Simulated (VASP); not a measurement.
# ZrCl5 (P-6m2) in VASP: a series of runs

Runs on ZrCl5. Level: PBE. Tasks: relaxation of cell and atoms, single point.

Program: VASP 6.6.1. These are calculated values, not measurements. Logs are shortened: lines on timing, memory, paths and dates and some standing lists are left out, and cuts for length are marked.

**1. The cell of the first run**

It takes space group P-6m2 (No. 187, hexagonal). Conventional cell: a = 6.335 Å, b = 6.335 Å, c = 4.525 Å, α = 90.00°, β = 90.00°, γ = 120.00°. Zr (site symmetry -6m2) has 5 Cl at 2.17 to 2.26 Å within 2.9 Å. Cl (site symmetry mm2) has 1 Zr at 2.17 Å and 4 Cl at 2.58 to 2.71 Å within 2.9 Å. Cl (site symmetry -6m2) has 9 Cl at 2.71 to 3.66 Å within 3.7 Å. Cl (site symmetry -6m2) has 2 Zr at 2.26 Å within 3.0 Å.

The cell was generated, and may not be a known phase.

**2. Relaxation of cell and atoms, PBE**

The input, INCAR:

```
SYSTEM = ZrCl5
PREC = Accurate ; ENCUT = 600
EDIFF = 1E-6 ; ISMEAR = 0
SIGMA = 0.1 ; LREAL = .False.
LASPH = .True. ; NELM = 80
ALGO = Normal ; ISIF = 3
LWAVE = .False. ; LCHARG = .False.
GGA = PE ; IBRION = 2
NSW = 90 ; EDIFFG = -0.04
```

The input, KPOINTS:

```
Automatic mesh
0
Gamma
  3 3 4
  0 0 0
```

The input, POSCAR:

```
ZrCl5
1.0
    6.3353168300      0.0000000000      0.0000000000
   -3.1676584200      5.4865453200      0.0000000000
    0.0000000000      0.0000000000      4.5246517700
Zr Cl
1 5
Direct
    0.3333333300      0.6666666700      0.0000000000
    0.1355880700      0.8644119300      0.0000000000
    0.1355880700      0.2711761400      0.0000000000
    0.7288238600      0.8644119300      0.0000000000
    0.0000000000      0.0000000000      0.5000000000
    0.3333333300      0.6666666700      0.5000000000
```

Potentials or basis: VASP PAW PBE potentials, release 64 (Zr_sv, Cl).

Started as:

```console
$ cat potpaw_PBE.64/Zr_sv/POTCAR potpaw_PBE.64/Cl/POTCAR > POTCAR
$ mpirun -np 1 vasp_std > vasp.out
```

OUTCAR:

```text
SYSTEM = ZrCl5
   PREC = Accurate
   ENCUT = 600
   EDIFF = 1E-6
   ISMEAR = 0
   LREAL = .False.
   LASPH = .True.
   NELM = 80
   ISIF = 3
   GGA = PE
   IBRION = 2
   NSW = 90
   EDIFFG = -0.04

 ion  position               nearest neighbor table
   1  0.333  0.667  0.000-   2 2.17   4 2.17   3 2.17   6 2.26   6 2.26
   2  0.136  0.864  0.000-   1 2.17   4 2.58   3 2.58
   3  0.136  0.271  0.000-   1 2.17   4 2.58   2 2.58
   4  0.729  0.864  0.000-   1 2.17   2 2.58   3 2.58
   5  0.000  0.000  0.500-
   6  0.333  0.667  0.500-   1 2.26   1 2.26

  LATTYP: Found a hexagonal cell.
 ALAT       =     6.3353168300
 C/A-ratio  =     0.7141950263

  Lattice vectors:

 A1 = (   6.3353168300,   0.0000000000,   0.0000000000)
 A2 = (  -3.1676584200,   5.4865453200,   0.0000000000)
 A3 = (   0.0000000000,   0.0000000000,   4.5246517700)

Analysis of symmetry for initial positions (statically):
=====================================================================
 Subroutine PRICEL returns:
 Original cell was already a primitive cell.

 Routine SETGRP: Setting up the symmetry group for a
 hexagonal supercell.

 Subroutine GETGRP returns: Found 12 space group operations
 (whereof 12 operations were pure point group operations)
 out of a pool of 24 trial point group operations.

The static configuration has the point symmetry D_3h.

Analysis of symmetry for dynamics (positions and initial velocities):
=====================================================================
 Subroutine PRICEL returns:
 Original cell was already a primitive cell.

 Routine SETGRP: Setting up the symmetry group for a
 hexagonal supercell.

 Subroutine GETGRP returns: Found 12 space group operations
 (whereof 12 operations were pure point group operations)
 out of a pool of 24 trial point group operations.

The dynamic configuration has the point symmetry D_3h.

 Subroutine INISYM returns: Found 12 space group operations
 (whereof 12 operations are pure point group operations),
 and found     1 'primitive' translations

----------------------------------------------------------------------------------------

                                     Primitive cell

  volume of cell :     157.2724

  direct lattice vectors                    reciprocal lattice vectors
     6.335316830  0.000000000  0.000000000     0.157845302  0.091132028  0.000000000
    -3.167658420  5.486545320  0.000000000     0.000000000  0.182264055  0.000000000
     0.000000000  0.000000000  4.524651770     0.000000000  0.000000000  0.221011483

  length of vectors
     6.335316830  6.335316836  4.524651770     0.182264056  0.182264055  0.221011483

  position of ions in fractional coordinates (direct lattice)
     0.333333330  0.666666670  0.000000000
     0.135588070  0.864411930  0.000000000
     0.135588070  0.271176140  0.000000000
     0.728823860  0.864411930  0.000000000
     0.000000000  0.000000000  0.500000000
     0.333333330  0.666666670  0.500000000

  ion indices of the primitive-cell ions
   primitive index   ion index
                 1           1
                 2           2
                 3           3
                 4           4
                 5           5
                 6           6

----------------------------------------------------------------------------------------

 KPOINTS: Automatic mesh

Automatic generation of k-mesh.
 Grid dimensions read from file:
 generate k-points for:    3    3    4

 Generating k-lattice:

  Cartesian coordinates                     Fractional coordinates (reciprocal lattice)
     0.052615101  0.030377343  0.000000000     0.333333333  0.000000000  0.000000000
     0.000000000  0.060754685  0.000000000     0.000000000  0.333333333  0.000000000
     0.000000000  0.000000000  0.055252871     0.000000000  0.000000000  0.250000000

  Length of vectors
     0.060754685  0.060754685  0.055252871

  Shift w.r.t. Gamma in fractional coordinates (k-lattice)
     0.000000000  0.000000000  0.000000000

 Subroutine IBZKPT returns following result:
 ===========================================

 Found      9 irreducible k-points:

 Following reciprocal coordinates:
            Coordinates               Weight
  0.000000  0.000000  0.000000      1.000000
  0.333333  0.000000  0.000000      6.000000
  0.333333  0.333333  0.000000      2.000000
  0.000000  0.000000  0.250000      2.000000
  0.333333  0.000000  0.250000     12.000000
  0.333333  0.333333  0.250000      4.000000
  0.000000  0.000000  0.500000      1.000000
  0.333333  0.000000  0.500000      6.000000
  0.333333  0.333333  0.500000      2.000000
   k-points           NKPTS =      9   k-points in BZ     NKDIM =      9   number of bands    NBANDS=     28
   number of dos      NEDOS =    301   number of ions     NIONS =      6
   total plane-waves  NPLWV = 104976
   dimension x,y,z NGX =    54 NGY =   54 NGZ =   36
   dimension x,y,z NGXF=   108 NGYF=  108 NGZF=   72
   ions per type =               1   5
   NGX,Y,Z   is equivalent  to a cutoff of  14.17, 14.17, 13.23 a.u.
   NGXF,Y,Z  is equivalent  to a cutoff of  28.34, 28.34, 26.45 a.u.
 SYSTEM =  ZrCl5
   PREC   = accura    normal or accurate (medium, high low for compatibility)
   ISTART =      0    job   : 0-new  1-cont  2-samecut
   ICHARG =      2    charge: 1-file 2-atom 10-const
   ISPIN  =      1    spin polarized calculation?
   LNONCOLLINEAR =      F non collinear calculations
   LSORBIT =      F    spin-orbit coupling
   LASPH  =      T    aspherical Exc in radial PAW
   ENCUT  =  600.0 eV  44.10 Ry    6.64 a.u.  12.65 12.65  9.04*2*pi/ulx,y,z
   NELM   =     80;   NELMIN=  2; NELMDL= -5     # of ELM steps
   EDIFF  = 0.1E-05   stopping-criterion for ELM
   LREAL  =      F    real-space projection
   EDIFFG = -.4E-01   stopping-criterion for IOM
   NSW    =     90    number of steps for IOM
   IBRION =      2    ionic relax: 0-MD 1-quasi-New 2-CG
   NFREE  =      1    steps in history (QN), initial steepest desc. (CG)
   ISIF   =      3    stress and relaxation
   ISYM   =      2    0-nonsym 1-usesym 2-fastsym
   POTIM  = 0.5000    time-step for ionic-motion
   TEBEG  =    0.0;   TEEND  =   0.0 temperature during run
   PSTRESS=    0.0 pullay stress
   NELECT =      47.0000    total number of electrons
   NUPDOWN=      -1.0000    fix difference up-down
   EMIN   =  10.00;   EMAX   =-10.00  energy-range for DOS
   EFERMI =   0.00;   METHOD = LEGACY
   ISMEAR =     0;   SIGMA  =   0.10  broadening in eV -4-tet -1-fermi 0-gaus
   EFERMI_NEDOS =   21; number of points for ismear=-14 and -15
   IALGO  =     38    algorithm
   IMIX   =      4    mixing-type and parameters
     AMIX     =   0.40;   BMIX     =  1.00
     AMIX_MAG =   1.60;   BMIX_MAG =  1.00
  volume/ion in A,a.u.               =      26.21       176.89
  Fermi-wavevector in a.u.,A,eV,Ry     =   1.094519  2.068341 16.299396  1.197972
  Thomas-Fermi vector in A             =   2.230825
   LORBIT       =      0    0 simple, 1 ext, 2 COOP (PROOUT), +10 PAW based schemes
   GGA     = PE    functional components
   LHFCALC =     F    Hartree Fock is set to
   AEXX    =    0.0000 exact exchange contribution
   IVDW    =     0    specifies the selected vdW correction
   LEPSILON=     F    determine dielectric tensor
   LRPA    =     F    only Hartree local field effects (RPA)
 conjugate gradient relaxation of ions
 non-spin polarized calculation
 Gauss-broadening in eV      SIGMA  =   0.10
  energy-cutoff  :      600.00
  volume of cell :      157.27
 maximum number of plane-waves:      5274
 NGX is ok and might be reduce to    50

--------------------------------------- Ionic step        1  -------------------------------------------

 number of electron      47.0000001 magnetization

 Free energy of the ion-electron system (eV)
  ---------------------------------------------------
  ext. energy  EPLUGINS =         0.00000000
  ---------------------------------------------------
  free energy    TOTEN  =       -20.08159459 eV

  energy without entropy =      -20.02819961  energy(sigma->0) =      -20.05489710

 E-fermi :   1.9123     XC(G=0):  -7.9439

 val. band max:        1.9072869141   @ k =   0.0000   0.0000   0.5000
 cond. band min:       1.9233349190   @ k =   0.3333   0.3333   0.5000
 fundamental gap:      0.0160480049
 Fermi energy:         1.9122514743

 k-point     1 :       0.0000    0.0000    0.0000
  band No.  band energies     occupation
      1     -46.0174      2.00000
      2     -24.5324      2.00000
      3     -24.5044      2.00000
      4     -24.5044      2.00000
      5     -14.7255      2.00000
      6     -14.0635      2.00000
[... 381 lines left out ...]
  FREE ENERGIE OF THE ION-ELECTRON SYSTEM (eV)
  ---------------------------------------------------
  free  energy   TOTEN  =       -23.9560166897 eV

  energy  without entropy=      -23.9016373513  energy(sigma->0) =      -23.92882702

[... ionic steps 4 to 12 ...]

--------------------------------------- Ionic step       13  -------------------------------------------

 number of electron      46.9999994 magnetization

------------------------ aborting loop because EDIFF is reached ----------------------------------------

  FORCE on cell =-STRESS in cart. coord.  units (eV):
  Direction    XX          YY          ZZ          XY          YZ          ZX
  --------------------------------------------------------------------------------------
  -------------------------------------------------------------------------------------
  Total       -0.5554817     -0.5554817      0.4753753      0.0000000      0.0000000      0.0000000
  in kB       -3.1806313     -3.1806313      2.7219506      0.0000000      0.0000000      0.0000000
  external PRESSURE =      -1.2131040 kB  Pullay stress =       0.0000000 kB
[... 65 lines left out ...]
  energy  without entropy=      -24.7426715111  energy(sigma->0) =      -24.77976072

--------------------------------------- Ionic step       15  -------------------------------------------

 number of electron      47.0000001 magnetization

 Free energy of the ion-electron system (eV)
  ---------------------------------------------------
  ext. energy  EPLUGINS =         0.00000000
  ---------------------------------------------------
  free energy    TOTEN  =       -24.81725059 eV

  energy without entropy =      -24.74229659  energy(sigma->0) =      -24.77977359

 E-fermi :  -2.8843     XC(G=0):  -5.6778

 val. band max:       -2.8881665785   @ k =   0.3333   0.3333   0.5000
 cond. band min:      -2.8817440805   @ k =   0.3333   0.0000   0.5000
 fundamental gap:      0.0064224979
 Fermi energy:        -2.8843484305

 k-point     1 :       0.0000    0.0000    0.0000
  band No.  band energies     occupation
      1     -51.5481      2.00000
      2     -29.6594      2.00000
      3     -29.5912      2.00000
      4     -29.5912      2.00000
      5     -17.1878      2.00000
      6     -16.4538      2.00000
[... 301 lines left out ...]
  FREE ENERGIE OF THE ION-ELECTRON SYSTEM (eV)
  ---------------------------------------------------
  free  energy   TOTEN  =       -24.8172505923 eV

  energy  without entropy=      -24.7422965861  energy(sigma->0) =      -24.77977359

 reached required accuracy - stopping structural energy minimisation
```

Wall time 21 min (1 thread of Intel Xeon 8259CL, shared host); peak memory 0.34 GiB.

What came out:

* Free energy: -24.8173 eV
* Relaxed volume: 47.84 Å³/atom
* Relaxed cell: a = 8.055 Å, b = 8.055 Å, c = 5.109 Å, α = 90.00°, β = 90.00°, γ = 120.00°
* Space group after relaxing (to 0.1 Å): P-6m2 (No. 187)
* Energy gained by relaxing: 789.3 meV/atom
* Ionic steps: 15
* Pressure after relaxing: 0.0 GPa
* Largest force after relaxing: 0.011 eV/Å
* Band gap on the k mesh: zero (an odd number of electrons rules out a gap without spin polarisation)

Forces in eV/Å, atoms in the order of the input:
```
Zr   0.000  0.000  0.000
Cl   0.009 -0.005  0.000
Cl   0.000  0.011  0.000
Cl  -0.009 -0.005  0.000
Cl   0.000  0.000  0.000
Cl   0.000  0.000  0.000
```

Stress tensor (GPa, compression positive):
```
-0.02  0.00  0.00
 0.00 -0.02  0.00
 0.00  0.00  0.09
```

The path:
```csv
step,energy change (eV),largest force (eV/Å),pressure (GPa),volume (Å³)
1,0.0000,0.2907,25.66,157.27
2,-2.9743,3.1238,-4.49,273.34
3,-3.8744,2.4095,0.24,221.08
4,-4.3762,0.6167,0.93,228.50
5,-4.4205,0.1253,1.49,231.47
6,-4.5933,0.3368,-0.02,246.73
7,-4.6254,0.7854,-1.11,262.72
8,-4.6286,0.6699,-0.86,258.52
9,-4.7094,0.1389,0.07,261.88
10,-4.7149,0.0347,0.41,262.91
11,-4.7149,0.0503,0.44,263.00
12,-4.7263,0.0527,0.18,270.01
13,-4.7302,0.1903,-0.12,279.81
14,-4.7353,0.0544,-0.02,285.27
15,-4.7357,0.0109,0.01,287.02
```

Final structure:
```
Zr Cl
1.0
     8.05455    0.00000    0.00000
    -4.02728    6.97545    0.00000
     0.00000    0.00000    5.10860
Zr Cl
1 5
Direct
  0.33333 0.66667 0.00000
  0.16562 0.83438 0.00000
  0.16562 0.33123 0.00000
  0.66877 0.83438 0.00000
  0.00000 0.00000 0.50000
  0.33333 0.66667 0.50000
```

Caveat: the k points lie up to 0.31 Å⁻¹ apart in the final cell, too coarse for converged energies and pressures of a metal; the volume moved by over 15 % at a fixed basis, so the end points are rough; an odd number of electrons without spin polarisation forces a metal; a magnetic or distorted state may lie lower.

**3. Single point, PBE, collinear spin**

This run uses another cell than the first one, of 48.35 Å³/atom.

The input, INCAR:

```
SYSTEM = ZrCl5
PREC = Accurate ; ENCUT = 520
EDIFF = 1E-6 ; ISMEAR = 0
SIGMA = 0.1 ; LREAL = .FALSE.
LASPH = .TRUE. ; NELM = 150
ALGO = Normal ; ISIF = 2
LWAVE = .FALSE. ; LCHARG = .TRUE.
ISPIN = 2 ; MAGMOM = 1 0 0 0 0 0
LORBIT = 11 ; LMAXMIX = 4
GGA = PE ; LELF = .TRUE.
LVHAR = .TRUE. ; NBANDS = 36
```

The input, KPOINTS:

```
Automatic mesh
0
G
  3 3 4
  0 0 0
```

The input, POSCAR:

```
ZrCl5
1.0
    8.0892196187      0.0000000000      0.0000000000
   -4.0446098093      7.0054696866      0.0000000000
    0.0000000000      0.0000000000      5.1196262730
Zr Cl
1 5
Direct
    0.3333333333      0.6666666667      0.0000000000
    0.1664074982      0.8335925018      0.0000000000
    0.1664074982      0.3328149964      0.0000000000
    0.6671850036      0.8335925018      0.0000000000
    0.0000000000      0.0000000000      0.5000000000
    0.3333333333      0.6666666667      0.5000000000
```

Potentials or basis: VASP PAW PBE potentials, release 64 (Zr_sv, Cl).

Started as:

```console
$ cat potpaw_PBE.64/Zr_sv/POTCAR potpaw_PBE.64/Cl/POTCAR > POTCAR
$ mpirun -np 1 vasp_std > vasp.out
```

Wall time 7.3 min (1 thread of Intel Xeon 8259CL, shared host); peak memory 0.52 GiB.

It converged, with:

```
Free energy                                           : -25.0218 eV
Pressure                                              : 0.0 GPa
Largest force                                         : 0.025 eV/Å
Band gap on the k mesh                                : 0.21 eV
Net moment                                            : 1.00 μB per cell
Site moments                                          : Zr +0.01; Cl +0.03, +0.64, +0.01 (each value once) μB
Valence electrons inside the program's atomic spheres : Zr 9.64; Cl 5.12, 4.93, 5.16 (each value once)
```

Forces on the atoms (eV/Å):
```
Zr   0.000  0.000  0.000
Cl   0.022 -0.012  0.000
Cl   0.000  0.025  0.000
Cl  -0.022 -0.012  0.000
Cl   0.000  0.000  0.000
Cl   0.000  0.000  0.000
```

Stress tensor (GPa, compression positive):
```
-0.02  0.00  0.00
 0.00 -0.02  0.00
 0.00  0.00  0.18
```

Levels at points of the mesh, in eV from the valence-band top:
Spin up:
```tsv
k point	band 22	band 23	band 24	band 25	band 26	band 27
(0.00, 0.00, 0.00)	-0.72	-0.46	-0.46	2.79	2.79	3.48
(0.00, 0.00, 0.50)	-1.07	-0.24	-0.24	3.68	3.68	4.33
```
Spin down:
```tsv
k point	band 21	band 22	band 23	band 24	band 25	band 26
(0.00, 0.00, 0.00)	-1.06	-0.16	-0.16	0.41	2.81	2.81
(0.00, 0.00, 0.50)	-1.01	0.00	0.00	0.22	3.69	3.69
```
